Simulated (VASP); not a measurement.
# GdO (Pm-3m) in VASP: further runs

GdO is run at these levels: PBE+U; tasks: single point.

Program: VASP 6.6.1. These are calculated values, not measurements. Logs are shortened: lines on timing, memory, paths and dates and some standing lists are left out, and cuts for length are marked.

## Step 1: The cell of the first run

The structure is cubic, space group Pm-3m (No. 221). Conventional cell: a = 3.033 Å, b = 3.033 Å, c = 3.033 Å, α = 90.00°, β = 90.00°, γ = 90.00°. Within 3.5 Å of Gd (site symmetry m-3m) lie 8 O at 2.63 Å and 6 Gd at 3.03 Å. O (site symmetry m-3m) has 8 Gd at 2.63 Å and 6 O at 3.03 Å within 3.5 Å.

## Step 2: Single point, PBE+U, collinear spin, ferromagnetic start

File INCAR:

```
SYSTEM = GdO
ALGO = Normal
EDIFF = 1E-6
ENCUT = 600
GGA = PE
GGA_COMPAT = .FALSE.
ISIF = 2
ISMEAR = 0
ISPIN = 2
LASPH = .TRUE.
LCHARG = .FALSE.
LDAU = .TRUE.
LDAUJ = 0 0
LDAUL = 3 -1
LDAUPRINT = 1
LDAUTYPE = 2
LDAUU = 6 0
LMAXMIX = 6
LORBIT = 11
LREAL = .FALSE.
LWAVE = .FALSE.
MAGMOM = 0.5 0
NBANDS = 23
NELM = 200
PREC = Accurate
SIGMA = 0.05
```

File KPOINTS:

```
k-points
0
G
  5 5 5
  0 0 0
```

File POSCAR:

```
GdO
1.0
    3.0325203067      0.0000000000      0.0000000000
    0.0000000000      3.0325203067      0.0000000000
    0.0000000000      0.0000000000      3.0325203067
Gd O
1 1
Direct
    0.0000000000      0.0000000000      0.0000000000
    0.5000000000      0.5000000000      0.5000000000
```

Potentials or basis: VASP PAW PBE potentials, release 64 (Gd, O).

The run is started by

```
cat potpaw_PBE.64/Gd/POTCAR potpaw_PBE.64/O/POTCAR > POTCAR
mpirun -np 1 vasp_std > vasp.out
```

OUTCAR:

```text
SYSTEM = GdO
   EDIFF = 1E-6
   ENCUT = 600
   GGA = PE
   ISIF = 2
   ISMEAR = 0
   ISPIN = 2
   LASPH = .TRUE.
   LORBIT = 11
   LREAL = .FALSE.
   NELM = 200
   PREC = Accurate

 ion  position               nearest neighbor table
   1  0.000  0.000  0.000-   2 2.63   2 2.63   2 2.63   2 2.63   2 2.63   2 2.63   2 2.63   2 2.63

   2  0.500  0.500  0.500-   1 2.63   1 2.63   1 2.63   1 2.63   1 2.63   1 2.63   1 2.63   1 2.63

  LATTYP: Found a simple cubic cell.
 ALAT       =     3.0325203067

  Lattice vectors:

 A1 = (   3.0325203067,   0.0000000000,   0.0000000000)
 A2 = (   0.0000000000,   3.0325203067,   0.0000000000)
 A3 = (   0.0000000000,   0.0000000000,   3.0325203067)

Analysis of symmetry for initial positions (statically):
=====================================================================
 Subroutine PRICEL returns:
 Original cell was already a primitive cell.

 Routine SETGRP: Setting up the symmetry group for a
 simple cubic supercell.

 Subroutine GETGRP returns: Found 48 space group operations
 (whereof 48 operations were pure point group operations)
 out of a pool of 48 trial point group operations.

The static configuration has the point symmetry O_h .

Analysis of symmetry for dynamics (positions and initial velocities):
=====================================================================
 Subroutine PRICEL returns:
 Original cell was already a primitive cell.

 Routine SETGRP: Setting up the symmetry group for a
 simple cubic supercell.

 Subroutine GETGRP returns: Found 48 space group operations
 (whereof 48 operations were pure point group operations)
 out of a pool of 48 trial point group operations.

The dynamic configuration has the point symmetry O_h .

Analysis of structural, dynamic, and magnetic symmetry:
=====================================================================
 Subroutine PRICEL returns:
 Original cell was already a primitive cell.

 Routine SETGRP: Setting up the symmetry group for a
 simple cubic supercell.

 Subroutine GETGRP returns: Found 48 space group operations
 (whereof 48 operations were pure point group operations)
[... 165 lines left out ...]
  o =  0.9911  v = -0.0020  0.0000  0.0026 -0.0000 -0.0758 -0.9954 -0.0587  0.0000  0.0000  0.0000  0.0000  0.0000  0.0000  0.0000      0.0000  0.0000  0.0000  0.0000  0.0000  0.0000  0.0000  0.0000  0.0000  0.0000  0.0000  0.0000  0.0000  0.0000
  o =  0.9911  v =  0.6124  0.0000 -0.7906  0.0000  0.0011 -0.0034  0.0008  0.0000  0.0000  0.0000  0.0000  0.0000  0.0000  0.0000      0.0000  0.0000  0.0000  0.0000  0.0000  0.0000  0.0000  0.0000  0.0000  0.0000  0.0000  0.0000  0.0000  0.0000
  o =  0.9911  v =  0.0010  0.0000 -0.0013 -0.0000 -0.7869  0.0958 -0.6096  0.0000  0.0000  0.0000  0.0000  0.0000  0.0000  0.0000      0.0000  0.0000  0.0000  0.0000  0.0000  0.0000  0.0000  0.0000  0.0000  0.0000  0.0000  0.0000  0.0000  0.0000
  o =  0.9961  v = -0.0000  1.0000  0.0000 -0.0000  0.0000  0.0000 -0.0000  0.0000  0.0000  0.0000  0.0000  0.0000  0.0000  0.0000      0.0000  0.0000  0.0000  0.0000  0.0000  0.0000  0.0000  0.0000  0.0000  0.0000  0.0000  0.0000  0.0000  0.0000

 number of electron      24.0000001 magnetization       7.0883642

 Free energy of the ion-electron system (eV)
  ---------------------------------------------------
  ext. energy  EPLUGINS =         0.00000000
  ---------------------------------------------------
  free energy    TOTEN  =       -20.54686592 eV

  energy without entropy =      -20.54344480  energy(sigma->0) =      -20.54515536

 E-fermi :   6.7706     XC(G=0): -12.1825

 val. band max:        6.7608467774   @ k =   0.4000   0.2000   0.0000
 cond. band min:       6.8415240353   @ k =   0.0000   0.0000   0.0000
 fundamental gap:      0.0806772579
 Fermi energy:         6.7706316838

 spin component 1

 k-point     1 :       0.0000    0.0000    0.0000
  band No.  band energies     occupation
      1     -39.6000      1.00000
      2     -16.2053      1.00000
      3     -16.2053      1.00000
      4     -16.2053      1.00000
      5     -13.2713      1.00000
      6      -1.9536      1.00000
[... 249 lines left out ...]
     22      19.6560      0.00000
     23      19.6560      0.00000
 Fermi energy:         6.7706316838

 spin component 2

 k-point     1 :       0.0000    0.0000    0.0000
  band No.  band energies     occupation
      1     -36.4982      1.00000
      2     -13.9146      1.00000
      3     -13.9146      1.00000
      4     -13.9146      1.00000
      5     -13.2847      1.00000
      6       2.5551      1.00000
[... 249 lines left out ...]
     22      20.9665      0.00000
     23      20.9665      0.00000

------------------------ aborting loop because EDIFF is reached ----------------------------------------

  FORCE on cell =-STRESS in cart. coord.  units (eV):
  Direction    XX          YY          ZZ          XY          YZ          ZX
  --------------------------------------------------------------------------------------
  -------------------------------------------------------------------------------------
  Total       -0.1577220     -0.1577220     -0.1577220      0.0000000      0.0000000     -0.0000000
  in kB       -9.0613276     -9.0613276     -9.0613276      0.0000000      0.0000000     -0.0000000
  external PRESSURE =      -9.0613276 kB  Pullay stress =       0.0000000 kB

 VOLUME and BASIS-vectors are now :
 -----------------------------------------------------------------------------
  energy-cutoff  :      600.00
  volume of cell :       27.89
      direct lattice vectors                 reciprocal lattice vectors
     3.032520307  0.000000000  0.000000000     0.329758715  0.000000000  0.000000000
     0.000000000  3.032520307  0.000000000     0.000000000  0.329758715  0.000000000
     0.000000000  0.000000000  3.032520307     0.000000000  0.000000000  0.329758715

 POSITION                                       TOTAL-FORCE (eV/Angst)
 -----------------------------------------------------------------------------------
      0.00000      0.00000      0.00000         0.000000      0.000000      0.000000
      1.51626      1.51626      1.51626         0.000000      0.000000      0.000000
 -----------------------------------------------------------------------------------
    total drift:                                0.000000      0.000000     -0.000000

  FREE ENERGIE OF THE ION-ELECTRON SYSTEM (eV)
  ---------------------------------------------------
  free  energy   TOTEN  =       -20.5468659236 eV

  energy  without entropy=      -20.5434448029  energy(sigma->0) =      -20.54515536

 total charge

# of ion       s       p       d       f       tot
--------------------------------------------------
    1        2.023   5.587   0.775   6.968  15.352
    2        1.546   3.400   0.000   0.000   4.947
--------------------------------------------------
tot          3.569   8.987   0.775   6.968  20.299

 magnetization (x)

# of ion       s       p       d       f       tot
--------------------------------------------------
    1       -0.005  -0.085   0.080   6.898   6.887
    2       -0.002  -0.042   0.000   0.000  -0.044
--------------------------------------------------
tot         -0.007  -0.127   0.080   6.898   6.843
```

OSZICAR:

```text
N       E                     dE             d eps       ncg     rms          rms(c)
DAV:   1     0.155508610936E+03    0.15551E+03   -0.94451E+03  1291   0.613E+03
DAV:   2     0.128254710215E+02   -0.14268E+03   -0.12833E+03  1263   0.463E+02
DAV:   3    -0.328893516702E+01   -0.16114E+02   -0.15458E+02  1339   0.113E+02
DAV:   4    -0.532156917047E+01   -0.20326E+01   -0.19338E+01  1735   0.272E+01
DAV:   5    -0.538610303403E+01   -0.64534E-01   -0.64330E-01  1347   0.636E+00    0.434E+01
DAV:   6    -0.193012437959E+02   -0.13915E+02   -0.33832E+01  1377   0.131E+02    0.384E+01
DAV:   7    -0.205269847106E+02   -0.12257E+01   -0.17161E+00  1479   0.256E+01    0.239E+01
DAV:   8    -0.204575301499E+02    0.69455E-01   -0.18841E-01  1544   0.245E+01    0.177E+01
DAV:   9    -0.205312741121E+02   -0.73744E-01   -0.61330E-02  1603   0.530E+00    0.417E+00
DAV:  10    -0.205474971278E+02   -0.16223E-01   -0.15230E-02  1443   0.608E+00    0.149E+00
DAV:  11    -0.205466663340E+02    0.83079E-03   -0.39310E-03  1681   0.180E+00    0.154E+00
DAV:  12    -0.205467969178E+02   -0.13058E-03   -0.61817E-04  1602   0.542E-01    0.695E-01
DAV:  13    -0.205468327275E+02   -0.35810E-04   -0.11220E-04  1651   0.131E+00    0.149E-01
DAV:  14    -0.205468610561E+02   -0.28329E-04   -0.11579E-04  1546   0.562E-01    0.582E-02
DAV:  15    -0.205468658987E+02   -0.48427E-05   -0.15639E-05  1687   0.102E-01    0.397E-02
DAV:  16    -0.205468659236E+02   -0.24866E-07   -0.59858E-07   891   0.369E-02
   1 F= -.20546866E+02 E0= -.20545155E+02  d E =-.342112E-02  mag=     7.0884
```

Run time: 40 s. Hardware: 1 thread of Intel Xeon (Emerald Rapids), shared host; peak memory 0.16 GiB.

Results:

```
Free energy                                           : -20.5469 eV
Pressure                                              : -0.9 GPa
Net moment                                            : 7.09 μB per cell
Site moments                                          : Gd +6.89; O -0.04 μB
Valence electrons inside the program's atomic spheres : Gd 15.35; O 4.95
```

Eigenvalues of the final occupation matrices:
```tsv
site	spin	trace	eigenvalues
site 1 f	1	6.94	0.99 0.99 0.99 0.99 0.99 0.99 1.00
site 1 f	2	0.04	0.00 0.00 0.00 0.01 0.01 0.01 0.01
```

Caveat: the k points lie up to 0.41 Å⁻¹ apart; spin-orbit coupling is left out, which moves the levels of the heavy elements; a cell with one magnetic atom can't hold antiferromagnetic order, which such compounds often take. The state reached can hang on the start; a lower one may exist.

## Step 3: Single point, PBE+U, collinear spin, ferromagnetic start

File INCAR:

```
PREC = Accurate ; ENCUT = 600
EDIFF = 1E-6 ; ISMEAR = 0
SIGMA = 0.05 ; LREAL = False
LASPH = True ; NELM = 200
ALGO = Normal ; ISIF = 2
LWAVE = False ; LCHARG = False
ISPIN = 2 ; MAGMOM = 7.89 0
LORBIT = 11 ; LMAXMIX = 6
LDAU = True ; LDAUTYPE = 2
LDAUL = 3 -1 ; LDAUU = 6 0
LDAUJ = 0 0 ; LDAUPRINT = 1
GGA = PE ; NBANDS = 23
GGA_COMPAT = False
```

File KPOINTS:

```
regular mesh
0
Gamma
  6 6 6
```

POSCAR is that of step 2.

Potentials or basis: VASP PAW PBE potentials, release 64 (Gd, O).

The run is started by

```
cat potpaw_PBE.64/Gd/POTCAR potpaw_PBE.64/O/POTCAR > POTCAR
mpirun -np 1 vasp_std > vasp.out
```

Wall time 18 s (1 thread of Intel Xeon 8481C, shared host); peak memory 0.17 GiB.

The run converged. Its results:

| Quantity | Value |
| --- | --- |
| Free energy | -20.5995 eV |
| Pressure | -0.2 GPa |
| Net moment | 7.54 μB per cell |
| Site moments | Gd +7.14; O -0.05 μB |
| Valence electrons inside the program's atomic spheres | Gd 15.36; O 4.95 |

Levels at points of the mesh, in eV from the Fermi level:
Spin up:
```
           k point  band 13  band 14  band 15  band 16  band 17  band 18  band 19  band 20
(0.00, 0.00, 0.00)    -4.11    -4.11    -4.11    -2.95    -2.95    -0.16     5.61     5.61
(0.50, 0.00, 0.00)    -7.76    -5.00    -5.00    -1.91     2.52     4.53     4.53     6.19
(0.50, 0.50, 0.00)    -5.42    -5.42    -3.95    -1.50    -0.38     2.43     2.43     8.24
(0.50, 0.50, 0.50)    -7.65    -7.65    -7.65     3.79     3.79     3.79     8.56     8.56
```
Spin down:
```
           k point  band 5  band 6  band 7  band 8  band 9  band 10  band 11  band 12
(0.00, 0.00, 0.00)  -20.10   -4.26   -4.26   -4.26   -1.55    -1.55     0.96     2.41
(0.50, 0.00, 0.00)  -18.40   -7.41   -4.95   -4.95   -0.33     1.92     2.26     2.48
(0.50, 0.50, 0.00)  -19.69   -5.39   -5.39   -4.29    0.02     0.52     2.33     2.33
(0.50, 0.50, 0.50)  -19.25   -7.44   -7.44   -7.44    2.47     2.47     2.47     2.52
```

Eigenvalues of the final occupation matrices:
```tsv
site	spin	trace	eigenvalues
site 1 f	1	6.94	0.99 0.99 0.99 0.99 0.99 0.99 1.00
site 1 f	2	0.03	0.00 0.00 0.00 0.00 0.00 0.00 0.01
```

Caveat: spin-orbit coupling is left out, which moves the levels of the heavy elements; a cell with one magnetic atom can't hold antiferromagnetic order, which such compounds often take.

## Step 4: Single point, PBE+U, collinear spin, ferromagnetic start (12.08 Å³/atom)

This run uses another cell than the first one, of 12.08 Å³/atom.

File INCAR:

```
SYSTEM = GdO
PREC     = Accurate       ! precision mode
ENCUT    = 600            ! plane-wave cutoff, eV
EDIFF    = 1E-6           ! SCF threshold, eV
ISMEAR   = 0              ! smearing method
SIGMA    = 0.05           ! smearing width, eV
LREAL    = .FALSE.        ! projectors in reciprocal space
LASPH    = .TRUE.         ! aspherical terms in the spheres
NELM     = 200            ! most SCF steps
ALGO     = Normal         ! electronic algorithm
ISIF     = 2              ! what is computed and relaxed
LWAVE    = .FALSE.        ! write WAVECAR
LCHARG   = .FALSE.        ! write CHGCAR
ISPIN    = 2              ! spin polarisation
MAGMOM   = 7.84 -0.02     ! initial moments
LORBIT   = 11             ! projections on sites
LMAXMIX  = 6              ! l up to which the mixer works
LDAU     = .TRUE.         ! DFT+U
LDAUTYPE = 2            
LDAUL    = 3 -1           ! shell
LDAUU    = 6 0            ! U, eV
LDAUJ    = 0 0          
LDAUPRINT= 1            
GGA      = PE             ! functional
NBANDS   = 23             ! bands
GGA_COMPAT= .FALSE.
```

File KPOINTS:

```
Automatic mesh
0
G
  10 10 10
  0 0 0
```

File POSCAR:

```
GdO
1.0
    2.8905371005      0.0000000000      0.0000000000
    0.0000000000      2.8905371005      0.0000000000
    0.0000000000      0.0000000000      2.8905371005
Gd O
1 1
Direct
    0.0000000000      0.0000000000      0.0000000000
    0.5000000000      0.5000000000      0.5000000000
```

Potentials or basis: VASP PAW PBE potentials, release 64 (Gd, O).

The run is started by

```
cat potpaw_PBE.64/Gd/POTCAR potpaw_PBE.64/O/POTCAR > POTCAR
mpirun -np 1 vasp_std > vasp.out
```

OUTCAR:

```text
SYSTEM = GdO
   PREC = Accurate
   ENCUT = 600
   EDIFF = 1E-6
   ISMEAR = 0
   LREAL = .FALSE.
   LASPH = .TRUE.
   NELM = 200
   ISIF = 2
   ISPIN = 2
   LORBIT = 11
   GGA = PE

 ion  position               nearest neighbor table
   1  0.000  0.000  0.000-   2 2.50   2 2.50   2 2.50   2 2.50   2 2.50   2 2.50   2 2.50   2 2.50

   2  0.500  0.500  0.500-   1 2.50   1 2.50   1 2.50   1 2.50   1 2.50   1 2.50   1 2.50   1 2.50

  LATTYP: Found a simple cubic cell.
 ALAT       =     2.8905371005
[... 1513 lines left out ...]

 VOLUME and BASIS-vectors are now :
 -----------------------------------------------------------------------------
  energy-cutoff  :      600.00
  volume of cell :       24.15
      direct lattice vectors                 reciprocal lattice vectors
     2.890537101  0.000000000  0.000000000     0.345956466  0.000000000  0.000000000
     0.000000000  2.890537101  0.000000000     0.000000000  0.345956466  0.000000000
     0.000000000  0.000000000  2.890537101     0.000000000  0.000000000  0.345956466

 POSITION                                       TOTAL-FORCE (eV/Angst)
 -----------------------------------------------------------------------------------
      0.00000      0.00000      0.00000         0.000000      0.000000      0.000000
      1.44527      1.44527      1.44527         0.000000      0.000000      0.000000
 -----------------------------------------------------------------------------------
    total drift:                                0.000000      0.000000     -0.000000

  FREE ENERGIE OF THE ION-ELECTRON SYSTEM (eV)
  ---------------------------------------------------
  free  energy   TOTEN  =       -20.3627831643 eV

  energy  without entropy=      -20.3620874406  energy(sigma->0) =      -20.36243530

 total charge

# of ion       s       p       d       f       tot
--------------------------------------------------
    1        2.029   5.611   0.881   6.983  15.504
    2        1.549   3.471   0.000   0.000   5.020
--------------------------------------------------
tot          3.578   9.082   0.881   6.983  20.524

 magnetization (x)

# of ion       s       p       d       f       tot
--------------------------------------------------
    1        0.007  -0.077   0.296   6.893   7.119
    2       -0.002  -0.035   0.000   0.000  -0.037
--------------------------------------------------
tot          0.005  -0.112   0.296   6.893   7.082
```

stdout:

```text
POSCAR found type information on POSCAR GdO
 POSCAR found :  2 types and       2 ions
 scaLAPACK will be used
 LDA part: xc-table for (Slater+PW92), standard interpolation
 POSCAR, INCAR and KPOINTS ok, starting setup
 FFT: planning ... GRIDC
 FFT: planning ... GRID_SOFT
 FFT: planning ... GRID
 WAVECAR not read
 entering main loop
```

Run time: 68 s. Hardware: 1 thread of Intel Xeon 8481C, shared host; peak memory 0.2 GiB.

Results:

- Free energy: -20.3628 eV
- Pressure: 26.3 GPa
- Net moment: 7.48 μB per cell
- Site moments: Gd +7.12; O -0.04 μB
- Valence electrons inside the program's atomic spheres: Gd 15.50; O 5.02

Eigenvalues of the final occupation matrices:
| site | spin | trace | eigenvalues |
| --- | --- | --- | --- |
| site 1 f | 1 | 6.94 | 0.99 0.99 0.99 0.99 0.99 0.99 1.00 |
| site 1 f | 2 | 0.05 | 0.00 0.00 0.00 0.01 0.01 0.01 0.01 |

Caveat: the cell stands under pressure; spin-orbit coupling is left out, which moves the levels of the heavy elements; a cell with one magnetic atom can't hold antiferromagnetic order, which such compounds often take.

## Step 5: The runs side by side

| cell | k mesh | gap on the mesh (eV) | pressure (GPa) | moment (μB) |
| --- | --- | --- | --- | --- |
| a = 3.033 Å, 2 atoms | 5 × 5 × 5 | none | -0.9 | 7.09 |
| a = 3.033 Å, 2 atoms | 6 × 6 × 6 | none | -0.2 | 7.54 |
| a = 2.891 Å, 2 atoms | 10 × 10 × 10 | none | 26.3 | 7.48 |

Alike in all rows: task single point; level PBE+U; potentials or basis VASP PAW PBE potentials, release 64 (Gd, O); spin collinear, ferromagnetic start; Gd f U = 6.0 eV; cutoff (eV) 600; smearing gaussian 0.05 eV.

Caveats: some runs use coarse meshes; spin-orbit coupling is left out, which moves the levels of the heavy elements; a cell with one magnetic atom can't hold antiferromagnetic order, which such compounds often take; the cell stands under pressure (at least some runs).

Total energies depend on the potentials used, so only differences within one code and one set of settings carry meaning.

The gap in the log of VASP goes by the Fermi energy; the results here count the filled bands.